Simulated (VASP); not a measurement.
Wanted: the native input for a VASP 6.6.1 run.

- Task: single point
- Functional: PBE
- Potentials or basis: VASP PAW PBE potentials, release 64 (Ti_sv, B, F)
- Cutoff: 520 eV
- k mesh: 2 × 2 × 2
- Occupations: methfessel-paxton, width 0.1 eV
- Spin: no spin polarisation
- Dipole correction: no
- Further INCAR settings: LREAL = Auto; ALGO = Normal; EDIFF = 1e-07; NBANDS = 136

The structure of Ti12B24F (a cell with a defect) lies in POSCAR:

```
Ti12B24F
1.0
    6.0635047200      0.0000000600      0.0000000000
   -4.5476286100      7.8767236400      0.0000000000
    0.0000000000      0.0000000000      6.4483601600
Ti B F
12 24 1
Direct
   -0.0031964800     -0.0161888700     -0.0000059600
    0.0024231200     -0.0037425600      0.5001767100
    0.0391732300      0.3621606800      0.0000900500
    0.0158869000      0.3438903100      0.5001770900
   -0.0071333000      0.6659178500      0.0001905600
   -0.0062317800      0.6650639200      0.5000576500
    0.4573566800     -0.0207301400     -0.0000335100
    0.4832656800     -0.0130982300      0.5001322500
    0.5041163300      0.3365018300      0.0001981600
    0.5092008600      0.3413371900      0.5002340700
    0.5072945900      0.6753203300      0.0000835400
    0.5006513600      0.6677898200      0.5001782400
    0.1650436200      0.2182178300      0.2649141300
    0.3363530500      0.1196124200      0.2573520000
    0.1648851700      0.2181637300      0.7355207000
    0.3363227100      0.1196127900      0.7429502200
    0.1629052100      0.5508877800      0.2530095500
    0.3372739400      0.4517887100      0.2502985000
    0.1629638900      0.5509091900      0.7472768500
    0.3372483600      0.4517382700      0.7500685100
    0.1569506100      0.8818635700      0.2503221900
    0.3322104100      0.7832229200      0.2545481100
    0.1568941500      0.8818004100      0.7499286800
    0.3322723100      0.7832245300      0.7457328800
    0.6555584300      0.2161642400      0.2754218900
    0.8355227700      0.1198204700      0.3098166500
    0.6556231800      0.2161071400      0.7251543000
    0.8355424100      0.1198171500      0.6908087600
    0.6617108300      0.5483898700      0.2509847000
    0.8333844200      0.4490204400      0.2507609200
    0.6617012700      0.5484186400      0.7494002400
    0.8334618000      0.4490975800      0.7495903200
    0.6577409200      0.8815641800      0.2613344500
    0.8321331100      0.7836918700      0.2545786900
    0.6578562600      0.8817061200      0.7390554800
    0.8320544400      0.7836402500      0.7457299900
   -0.1800445100      0.1243349400      0.0007205400
```

The input as run:

INCAR

```
  PREC = Accurate
  ENCUT = 520
  EDIFF = 1E-7
  ISMEAR = 1
  SIGMA = 0.1
  LREAL = Auto
  LASPH = T
  NELM = 100
  ALGO = Normal
  ISIF = 2
  LWAVE = F
  LCHARG = F
  GGA = PE
  NBANDS = 136
```

KPOINTS

```
regular mesh
0
Gamma
  2 2 2
```

Potentials or basis: VASP PAW PBE potentials, release 64 (Ti_sv, B, F).

The run is started by

```bash
$ cat potpaw_PBE.64/Ti_sv/POTCAR potpaw_PBE.64/B/POTCAR potpaw_PBE.64/F/POTCAR > POTCAR
$ mpirun -np 1 vasp_std > vasp.out
```

It gave:

* Pressure: 12.0 GPa
* Largest force: 1.639 eV/Å
* Band gap on the k mesh: zero (an odd number of electrons rules out a gap without spin polarisation)

Caveat: the k points lie up to 0.53 Å⁻¹ apart, too coarse for converged energies and pressures of a metal; an odd number of electrons without spin polarisation forces a metal; a magnetic or distorted state may lie lower.

Run time: 8.7 min on 1 thread of Intel(R) Xeon(R) Platinum 8559C (Emerald Rapids) (shared host), peak memory 0.51 GiB.
